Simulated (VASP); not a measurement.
Here is a VASP 6.6.1 calculation.

The input INCAR:

```
SYSTEM = Li2Pt
ALGO     = Normal         ! electronic algorithm
EDIFF    = 1E-6           ! SCF threshold, eV
ENCUT    = 750            ! plane-wave cutoff, eV
GGA      = CA             ! functional
GGA_COMPAT= .FALSE.      
ISIF     = 2              ! what is computed and relaxed
ISMEAR   = 0              ! smearing method
LASPH    = .TRUE.         ! aspherical terms in the spheres
LCHARG   = .FALSE.        ! write CHGCAR
LREAL    = .FALSE.        ! projectors in reciprocal space
LWAVE    = .FALSE.        ! write WAVECAR
NBANDS   = 15             ! bands
NELM     = 120            ! most SCF steps
PREC     = Accurate       ! precision mode
SIGMA    = 0.1            ! smearing width, eV
```

The input KPOINTS:

```
k-points
0
G
  9 9 5
  0 0 0
```

The input POSCAR:

```
Li2Pt
1.0
    2.6512116226      0.0000000000      0.0000000000
   -1.3256058113      2.2960166160      0.0000000000
    0.0000000000      0.0000000000      6.2034892616
Pt Li
1 2
Direct
    0.0000000000      0.0000000000      0.0000000000
    0.3333333333      0.6666666667      0.3182556991
    0.6666666667      0.3333333333      0.6817443009
```

Potentials or basis: VASP PAW LDA potentials, release 64 (Pt, Li_sv).

Run with:

```console
$ cat potpaw_LDA.64/Pt/POTCAR potpaw_LDA.64/Li_sv/POTCAR > POTCAR
$ mpirun -np 1 vasp_std > vasp.out
```

Task: Estimate the largest force.

Result: 0.010 eV/Å.

Task: What does it give for the band gap on the k mesh?

Result: Zero (bands 8 and 9 overlap by 4.44 eV).

Forces in eV/Å, atoms in the order of the input:
```
Pt   0.000  0.000  0.000
Li   0.000  0.000  0.010
Li   0.000  0.000 -0.010
```

Caveat: spin-orbit coupling is left out, which moves the levels of the heavy elements.

The LDA single point behind this (3 atoms in its input) took 43 s of wall time on one MPI rank of Intel Xeon 8481C. The host was shared with other jobs.
